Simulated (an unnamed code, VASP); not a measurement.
One calculation of LaW6, two programs

```xyz
7
Lattice="0.0000 4.3171 4.3171 4.3171 0.0000 4.3171 4.3171 4.3171 0.0000" Properties=species:S:1:pos:R:3 pbc="T T T"
La    0.0000    0.0000    0.0000
W     2.6050    4.3171    4.3171
W     6.0293    4.3171    4.3171
W     4.3171    2.6050    4.3171
W     4.3171    6.0293    4.3171
W     4.3171    4.3171    2.6050
W     4.3171    4.3171    6.0293
```

Alike in both runs: task single point; functional PBE; k mesh 4 × 4 × 4; occupations gaussian, width 0.1 eV; no spin polarisation.

|  | VASP | unnamed code |
| --- | --- | --- |
| version | VASP 6.6.1 | unnamed code |
| potentials or method | VASP PAW PBE potentials, release 64 (La, W_sv) | scalar-relativistic, plane waves, PAW |
| plane-wave cutoff (eV) | 520 | 420 |
| valence electrons in the cell | 95 | 95 |

```csv
,VASP,unnamed code,unnamed code less VASP
gap on the k mesh at the Fermi level (eV),none,none,-
pressure (GPa),27.4,26.2,-1.19
rms of the force components (eV/Å),3.886,3.752,-0.1345
```

Atom by atom the forces differ by 0.135 eV/Å (rms over components). A gap of «none» marks a metal or a gap that the smearing closes.

Neither program's run includes spin-orbit coupling.

Cost of the runs:

- unnamed code: 5.3 s of wall time on 1 thread of an Intel Xeon at 2.7 GHz, started by `dft run input.yaml --threads 1 --pin off --max-ram 2560MiB --backend cpu --events-out ev --progress --plain --runs-dir out`.

Each time is that of a single run on a host shared with other jobs, which can slow it. A time includes anything else that the run computed. The unnamed code was a development build. These times show the scale of the cost.
